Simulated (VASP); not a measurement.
A run of VASP 6.6.1:

The input INCAR:

```
SYSTEM = Al4O
ALGO = Normal
DIPOL = 0.5 0.5 0.349
EDIFF = 1E-7
EDIFFG = -0.025
ENCUT = 520
GGA = PE
GGA_COMPAT = .False.
IBRION = 2
IDIPOL = 3
ISIF = 2
ISMEAR = 0
LASPH = .True.
LCHARG = .False.
LDIPOL = .True.
LREAL = .False.
LWAVE = .False.
NELM = 120
NELMDL = -8
NELMIN = 4
NSW = 36
PREC = Accurate
SIGMA = 0.1
```

KPOINTS

```
k-points
0
Gamma
  9 7 1
  0 0 0
```

POSCAR

```
Al4O
1.0
    2.8567582919      0.0000000000      0.0000000000
    0.0000000000      4.0400663209      0.0000000000
    0.0000000000      0.0000000000     19.7432786760
Al O
4 1
Selective dynamics
Direct
    0.5000000000      0.5000000000      0.2026005946  F F F
    0.0000000000      0.0000000000      0.2749482108  F F F
    0.5000000000      0.5000000000      0.3495466420  F F F
    0.0000000000      0.0000000000      0.4175232904  F F F
    0.1666666667      0.0000000000      0.4988186449  F F T
```

Potentials or basis: VASP PAW PBE potentials, release 64 (Al, O).

Launch:

```sh
$ cat potpaw_PBE.64/Al/POTCAR potpaw_PBE.64/O/POTCAR > POTCAR
$ mpirun -np 1 vasp_std > vasp.out
```

Hardware: 1 thread of Intel Xeon 8259CL, on a shared host.

Problem. How long does it take, and how much memory?

Solution. It took 6.6 min on 1 thread of Intel Xeon 8259CL, with other jobs on the host, peak memory 0.35 GiB. Counts: scf iterations 63, k points 20, ion steps 3.
